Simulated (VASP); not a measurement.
# Lu3HgH4 (P-43m) in VASP: single point with PBE

Aim: the single point of Lu3HgH4 with PBE.

Program: VASP 6.6.1. These are calculated values, not measurements. Logs are shortened: lines on timing, memory, paths and dates and some standing lists are left out, and cuts for length are marked.

### 1 The cell of the first run

It takes space group P-43m (No. 215, cubic). Conventional cell: a = 5.517 Å, b = 5.517 Å, c = 5.517 Å, α = 90.00°, β = 90.00°, γ = 90.00°. Lu (site symmetry -42m) has 4 H at 2.48 Å and 2 Hg at 2.76 Å within 3.3 Å. Hg (site symmetry -43m) has 4 H at 2.63 Å and 6 Lu at 2.76 Å within 3.5 Å. Within 3.3 Å of H (site symmetry 3m) lie 3 Lu at 2.48 Å and 1 Hg at 2.63 Å.

The cell was generated, and may not be a known phase.

### 2 Single point, PBE

The input, INCAR:

```
PREC = Accurate
ENCUT = 600
EDIFF = 1E-6
ISMEAR = 0
SIGMA = 0.2
LREAL = False
LASPH = True
NELM = 120
ALGO = Normal
ISIF = 2
LWAVE = False
LCHARG = False
GGA = PE
NBANDS = 56
GGA_COMPAT = False
```

The input, KPOINTS:

```
Automatic mesh
0
Gamma
  3 3 3
```

The input, POSCAR:

```
Lu3HgH4
1.0
    5.5172424594      0.0000000000      0.0000000000
    0.0000000000      5.5172424594      0.0000000000
    0.0000000000      0.0000000000      5.5172424594
Lu Hg H
3 1 4
Direct
    0.5000000000      0.0000000000      0.0000000000
    0.0000000000      0.5000000000      0.0000000000
    0.0000000000      0.0000000000      0.5000000000
    0.0000000000      0.0000000000      0.0000000000
    0.2747438558      0.2747438558      0.2747438558
    0.2747438558      0.7252561442      0.7252561442
    0.7252561442      0.7252561442      0.2747438558
    0.7252561442      0.2747438558      0.7252561442
```

Potentials or basis: VASP PAW PBE potentials, release 64 (Lu, Hg, H).

Command:

```bash
> cat potpaw_PBE.64/Lu/POTCAR potpaw_PBE.64/Hg/POTCAR potpaw_PBE.64/H/POTCAR > POTCAR
> mpirun -np 1 vasp_std > vasp.out
```

OUTCAR:

```text
PREC = Accurate
   ENCUT = 600
   EDIFF = 1E-6
   ISMEAR = 0
   LREAL = False
   LASPH = True
   NELM = 120
   ISIF = 2
   GGA = PE

 ion  position               nearest neighbor table
   1  0.500  0.000  0.000-   4 2.76   4 2.76
   2  0.000  0.500  0.000-   4 2.76   4 2.76
   3  0.000  0.000  0.500-   4 2.76   4 2.76
   4  0.000  0.000  0.000-   1 2.76   2 2.76   3 2.76   3 2.76   2 2.76   1 2.76
   5  0.275  0.275  0.275-
   6  0.275  0.725  0.725-
   7  0.725  0.725  0.275-
   8  0.725  0.275  0.725-

  LATTYP: Found a simple cubic cell.
 ALAT       =     5.5172424594

  Lattice vectors:

 A1 = (   5.5172424594,   0.0000000000,   0.0000000000)
 A2 = (   0.0000000000,   5.5172424594,   0.0000000000)
 A3 = (   0.0000000000,   0.0000000000,   5.5172424594)

Analysis of symmetry for initial positions (statically):
=====================================================================
 Subroutine PRICEL returns:
 Original cell was already a primitive cell.

 Routine SETGRP: Setting up the symmetry group for a
 simple cubic supercell.

 Subroutine GETGRP returns: Found 24 space group operations
 (whereof 24 operations were pure point group operations)
 out of a pool of 48 trial point group operations.

The static configuration has the point symmetry T_d .

Analysis of symmetry for dynamics (positions and initial velocities):
=====================================================================
 Subroutine PRICEL returns:
 Original cell was already a primitive cell.

 Routine SETGRP: Setting up the symmetry group for a
 simple cubic supercell.

 Subroutine GETGRP returns: Found 24 space group operations
 (whereof 24 operations were pure point group operations)
 out of a pool of 48 trial point group operations.

The dynamic configuration has the point symmetry T_d .

 Subroutine INISYM returns: Found 24 space group operations
 (whereof 24 operations are pure point group operations),
 and found     1 'primitive' translations

----------------------------------------------------------------------------------------

                                     Primitive cell

  volume of cell :     167.9447

  direct lattice vectors                    reciprocal lattice vectors
     5.517242459  0.000000000  0.000000000     0.181249965  0.000000000  0.000000000
     0.000000000  5.517242459  0.000000000     0.000000000  0.181249965  0.000000000
     0.000000000  0.000000000  5.517242459     0.000000000  0.000000000  0.181249965

  length of vectors
     5.517242459  5.517242459  5.517242459     0.181249965  0.181249965  0.181249965

  position of ions in fractional coordinates (direct lattice)
     0.500000000  0.000000000  0.000000000
     0.000000000  0.500000000  0.000000000
     0.000000000  0.000000000  0.500000000
     0.000000000  0.000000000  0.000000000
     0.274743856  0.274743856  0.274743856
     0.274743856  0.725256144  0.725256144
     0.725256144  0.725256144  0.274743856
     0.725256144  0.274743856  0.725256144

  ion indices of the primitive-cell ions
   primitive index   ion index
                 1           1
                 2           2
                 3           3
                 4           4
                 5           5
                 6           6
                 7           7
                 8           8

----------------------------------------------------------------------------------------

 KPOINTS: Automatic mesh

Automatic generation of k-mesh.
 Grid dimensions read from file:
 generate k-points for:    3    3    3

 Generating k-lattice:

  Cartesian coordinates                     Fractional coordinates (reciprocal lattice)
     0.060416655  0.000000000  0.000000000     0.333333333  0.000000000  0.000000000
     0.000000000  0.060416655  0.000000000     0.000000000  0.333333333  0.000000000
     0.000000000  0.000000000  0.060416655     0.000000000  0.000000000  0.333333333

  Length of vectors
     0.060416655  0.060416655  0.060416655

  Shift w.r.t. Gamma in fractional coordinates (k-lattice)
     0.000000000  0.000000000  0.000000000

 Subroutine IBZKPT returns following result:
 ===========================================

 Found      4 irreducible k-points:

 Following reciprocal coordinates:
            Coordinates               Weight
  0.000000  0.000000  0.000000      1.000000
  0.333333  0.000000  0.000000      6.000000
  0.333333  0.333333  0.000000     12.000000
  0.333333  0.333333  0.333333      8.000000
   k-points           NKPTS =      4   k-points in BZ     NKDIM =      4   number of bands    NBANDS=     56
   number of dos      NEDOS =    301   number of ions     NIONS =      8
   total plane-waves  NPLWV = 110592
   dimension x,y,z NGX =    48 NGY =   48 NGZ =   48
   dimension x,y,z NGXF=    96 NGYF=   96 NGZF=   96
   ions per type =               3   1   4
   NGX,Y,Z   is equivalent  to a cutoff of  14.46, 14.46, 14.46 a.u.
   NGXF,Y,Z  is equivalent  to a cutoff of  28.93, 28.93, 28.93 a.u.
 SYSTEM =  unknown system
   PREC   = accura    normal or accurate (medium, high low for compatibility)
   ISTART =      0    job   : 0-new  1-cont  2-samecut
   ICHARG =      2    charge: 1-file 2-atom 10-const
   ISPIN  =      1    spin polarized calculation?
   LNONCOLLINEAR =      F non collinear calculations
   LSORBIT =      F    spin-orbit coupling
   LASPH  =      T    aspherical Exc in radial PAW
   ENCUT  =  600.0 eV  44.10 Ry    6.64 a.u.  11.02 11.02 11.02*2*pi/ulx,y,z
   NELM   =    120;   NELMIN=  2; NELMDL= -5     # of ELM steps
   EDIFF  = 0.1E-05   stopping-criterion for ELM
   LREAL  =      F    real-space projection
   EDIFFG = 0.1E-04   stopping-criterion for IOM
   NSW    =      0    number of steps for IOM
   IBRION =     -1    ionic relax: 0-MD 1-quasi-New 2-CG
   NFREE  =      0    steps in history (QN), initial steepest desc. (CG)
   ISIF   =      2    stress and relaxation
   ISYM   =      2    0-nonsym 1-usesym 2-fastsym
   POTIM  = 0.5000    time-step for ionic-motion
   TEBEG  =    0.0;   TEEND  =   0.0 temperature during run
   PSTRESS=    0.0 pullay stress
   NELECT =      91.0000    total number of electrons
   NUPDOWN=      -1.0000    fix difference up-down
   EMIN   =  10.00;   EMAX   =-10.00  energy-range for DOS
   EFERMI =   0.00;   METHOD = LEGACY
   ISMEAR =     0;   SIGMA  =   0.20  broadening in eV -4-tet -1-fermi 0-gaus
   EFERMI_NEDOS =   21; number of points for ismear=-14 and -15
   IALGO  =     38    algorithm
   IMIX   =      4    mixing-type and parameters
     AMIX     =   0.40;   BMIX     =  1.00
     AMIX_MAG =   1.60;   BMIX_MAG =  1.00
  volume/ion in A,a.u.               =      20.99       141.67
  Fermi-wavevector in a.u.,A,eV,Ry     =   1.334647  2.522118 24.235837  1.781284
  Thomas-Fermi vector in A             =   2.463413
   LORBIT       =      0    0 simple, 1 ext, 2 COOP (PROOUT), +10 PAW based schemes
   GGA     = PE    functional components
   LHFCALC =     F    Hartree Fock is set to
   AEXX    =    0.0000 exact exchange contribution
   IVDW    =     0    specifies the selected vdW correction
   LEPSILON=     F    determine dielectric tensor
   LRPA    =     F    only Hartree local field effects (RPA)
 non-spin polarized calculation
 Gauss-broadening in eV      SIGMA  =   0.20
  energy-cutoff  :      600.00
  volume of cell :      167.94
 maximum number of plane-waves:      5644
 NGX is ok and might be reduce to    48
   NGX = 23   NGY = 23   NGZ = 23

 number of electron      91.0000031 magnetization

 Free energy of the ion-electron system (eV)
  ---------------------------------------------------
  ext. energy  EPLUGINS =         0.00000000
  ---------------------------------------------------
  free energy    TOTEN  =       -24.51023132 eV

  energy without entropy =      -24.46279367  energy(sigma->0) =      -24.48651249

 E-fermi :   0.9938     XC(G=0):  -8.9344

 val. band max:        0.8045423237   @ k =   0.3333   0.3333   0.0000
 cond. band min:       1.1947056912   @ k =   0.3333   0.0000   0.0000
 fundamental gap:      0.3901633675
 Fermi energy:         0.9938044010

 k-point     1 :       0.0000    0.0000    0.0000
  band No.  band energies     occupation
      1     -56.1604      2.00000
      2     -56.1554      2.00000
      3     -56.1554      2.00000
      4     -26.8642      2.00000
      5     -26.8642      2.00000
      6     -26.8642      2.00000
[... 48 lines left out ...]
     55       5.2203      0.00000
     56       5.2206      0.00000

 k-point     2 :       0.3333    0.0000    0.0000
  band No.  band energies     occupation
      1     -56.1593      2.00000
      2     -56.1562      2.00000
      3     -56.1554      2.00000
      4     -26.8535      2.00000
      5     -26.8535      2.00000
      6     -26.8511      2.00000
[... 48 lines left out ...]
     55       4.7705      0.00000
     56       4.7707      0.00000

 k-point     3 :       0.3333    0.3333    0.0000
  band No.  band energies     occupation
      1     -56.1583      2.00000
      2     -56.1563      2.00000
      3     -56.1560      2.00000
      4     -26.8687      2.00000
      5     -26.8449      2.00000
      6     -26.8407      2.00000
[... 48 lines left out ...]
     55       4.0956      0.00000
     56       4.5873      0.00000

 k-point     4 :       0.3333    0.3333    0.3333
  band No.  band energies     occupation
      1     -56.1576      2.00000
      2     -56.1563      2.00000
      3     -56.1563      2.00000
      4     -26.8727      2.00000
      5     -26.8653      2.00000
      6     -26.8653      2.00000
[... 48 lines left out ...]
     55       4.7606      0.00000
     56       4.8126      0.00000

------------------------ aborting loop because EDIFF is reached ----------------------------------------

  FORCE on cell =-STRESS in cart. coord.  units (eV):
  Direction    XX          YY          ZZ          XY          YZ          ZX
  --------------------------------------------------------------------------------------
  -------------------------------------------------------------------------------------
  Total        0.9632987      0.9632987      0.9632987     -0.0000000     -0.0000000     -0.0000000
  in kB        9.1897849      9.1897849      9.1897849     -0.0000000     -0.0000000     -0.0000000
  external PRESSURE =       9.1897849 kB  Pullay stress =       0.0000000 kB

 VOLUME and BASIS-vectors are now :
 -----------------------------------------------------------------------------
  energy-cutoff  :      600.00
  volume of cell :      167.94
      direct lattice vectors                 reciprocal lattice vectors
     5.517242459  0.000000000  0.000000000     0.181249965  0.000000000  0.000000000
     0.000000000  5.517242459  0.000000000     0.000000000  0.181249965  0.000000000
     0.000000000  0.000000000  5.517242459     0.000000000  0.000000000  0.181249965

 POSITION                                       TOTAL-FORCE (eV/Angst)
 -----------------------------------------------------------------------------------
      2.75862      0.00000      0.00000        -0.000000      0.000000     -0.000000
      0.00000      2.75862      0.00000        -0.000000      0.000000     -0.000000
      0.00000      0.00000      2.75862        -0.000000      0.000000      0.000000
      0.00000      0.00000      0.00000        -0.000000      0.000000      0.000000
      1.51583      1.51583      1.51583         0.009222      0.009222      0.009222
      1.51583      4.00141      4.00141         0.009222     -0.009222     -0.009222
      4.00141      4.00141      1.51583        -0.009222     -0.009222      0.009222
      4.00141      1.51583      4.00141        -0.009222      0.009222     -0.009222
 -----------------------------------------------------------------------------------
    total drift:                               -0.000000     -0.000000      0.000000

  FREE ENERGIE OF THE ION-ELECTRON SYSTEM (eV)
  ---------------------------------------------------
  free  energy   TOTEN  =       -24.5102313169 eV

  energy  without entropy=      -24.4627936730  energy(sigma->0) =      -24.48651249
```

Run time: 70 s. Hardware: 1 thread of Intel Xeon 8481C, shared host; peak memory 0.35 GiB.

Results:

* Free energy: -24.5102 eV
* Pressure: 0.9 GPa
* Largest force: 0.016 eV/Å
* Band gap on the k mesh: zero (an odd number of electrons rules out a gap without spin polarisation)

Forces on the atoms (eV/Å):
```
Lu   0.000  0.000  0.000
Lu   0.000  0.000  0.000
Lu   0.000  0.000  0.000
Hg   0.000  0.000  0.000
H    0.009  0.009  0.009
H    0.009 -0.009 -0.009
H   -0.009 -0.009  0.009
H   -0.009  0.009 -0.009
```

Caveat: the k points lie up to 0.38 Å⁻¹ apart, too coarse for converged energies and pressures of a metal; spin-orbit coupling is left out, which moves the levels of the heavy elements; an odd number of electrons without spin polarisation forces a metal; a magnetic or distorted state may lie lower.

The gap in the log of VASP goes by the Fermi energy; the results here count the filled bands.